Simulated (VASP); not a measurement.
# LiSb3: single point with PBE

Crystal: LiSb3.

```
Li Sb
1.0
     4.68102    0.00000    0.00000
     0.00000    4.68102    0.00000
     0.00000    0.00000    4.68102
Li Sb
1 3
Direct
  0.00000 0.00000 0.00000
  0.50000 0.00000 0.50000
  0.00000 0.50000 0.50000
  0.50000 0.50000 0.00000
```

```
Program             : VASP 6.6.1
Task                : single point
Functional          : PBE
Potentials or basis : VASP PAW PBE potentials, release 64 (Li_sv, Sb)
Cutoff              : 750 eV
k mesh              : 4 × 4 × 4
Occupations         : fermi-dirac, width 0.05 eV
Spin                : no spin polarisation
```

```yaml
Pressure: -0.1 GPa
Band_gap_on_the_k_mesh: zero (bands 9 and 10 overlap by 2.28 eV)
```

Levels at points of the mesh, in eV from the Fermi level:
| k point | band 5 | band 6 | band 7 | band 8 | band 9 | band 10 | band 11 | band 12 | band 13 | band 14 |
| --- | --- | --- | --- | --- | --- | --- | --- | --- | --- | --- |
| (0.00, 0.00, 0.00) | -4.04 | -4.04 | -4.04 | 0.95 | 0.99 | 0.99 | 0.99 | 2.77 | 2.77 | 2.77 |
| (0.50, 0.00, 0.00) | -2.91 | -2.91 | -1.38 | -1.38 | -1.05 | -0.83 | -0.55 | 2.68 | 2.68 | 4.17 |
| (0.50, 0.50, 0.00) | -4.73 | -2.34 | -1.28 | -0.86 | -0.86 | -0.74 | -0.74 | 3.00 | 3.82 | 4.27 |
| (0.50, 0.50, 0.50) | -5.96 | -4.49 | -4.49 | -4.49 | 0.66 | 4.07 | 4.07 | 4.50 | 4.50 | 4.50 |

Run time: 50 s on 1 thread of Intel Xeon 8481C, on a shared host, peak memory 0.26 GiB.

Caveat: spin-orbit coupling is left out, which moves the levels of the heavy elements.
